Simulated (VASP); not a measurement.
Wanted: the native input for a VASP 6.6.1 run.

* Task: single point
* Functional: PBE
* Potentials or basis: VASP PAW PBE potentials, release 64 (Al, Co)
* Cutoff: 520 eV
* k mesh: 10 × 10 × 10
* Occupations: gaussian, width 0.1 eV
* Spin: no spin polarisation
* Dipole correction: no
* Further INCAR settings: ALGO = Fast; EDIFF = 1e-06; NBANDS = 18

The structure of Al4Co lies in POSCAR:

```
Al4Co
1.0
    2.8963321238     -3.3990079764     -0.0074065732
    2.8963321238      3.3990079764     -0.0074065732
   -1.0818267670      0.0000000000      4.3344762379
Al Co
4 1
Direct
    0.0330322746      0.4592718652      0.0332327766
    0.4592718652      0.0330322746      0.0332327766
    0.0328237530      0.0328237530      0.4594243783
    0.5544241585      0.5544241585      0.5546303451
    0.9192378343      0.9192378343      0.9194957586
```

One way to write it, as run:

INCAR

```
  ALGO = Fast
  EDIFF = 1E-6
  ENCUT = 520
  GGA = PE
  ISIF = 2
  ISMEAR = 0
  LASPH = T
  LCHARG = F
  LREAL = F
  LWAVE = F
  NBANDS = 18
  NELM = 60
  PREC = Accurate
  SIGMA = 0.1
```

KPOINTS

```
k-points
0
Gamma
  10 10 10
```

Potentials or basis: VASP PAW PBE potentials, release 64 (Al, Co).

Command:

```console
$ cat potpaw_PBE.64/Al/POTCAR potpaw_PBE.64/Co/POTCAR > POTCAR
$ mpirun -np 1 vasp_std > vasp.out
```

Results of the run:

```
Pressure               : -0.1 GPa
Largest force          : 0.010 eV/Å
Band gap on the k mesh : zero (an odd number of electrons rules out a gap without spin polarisation)
```

Caveat: the run has no spin polarisation.

It took 2.8 min on 1 thread of Intel(R) Xeon(R) 6975P-C (Granite Rapids) (shared host), peak memory 0.51 GiB.
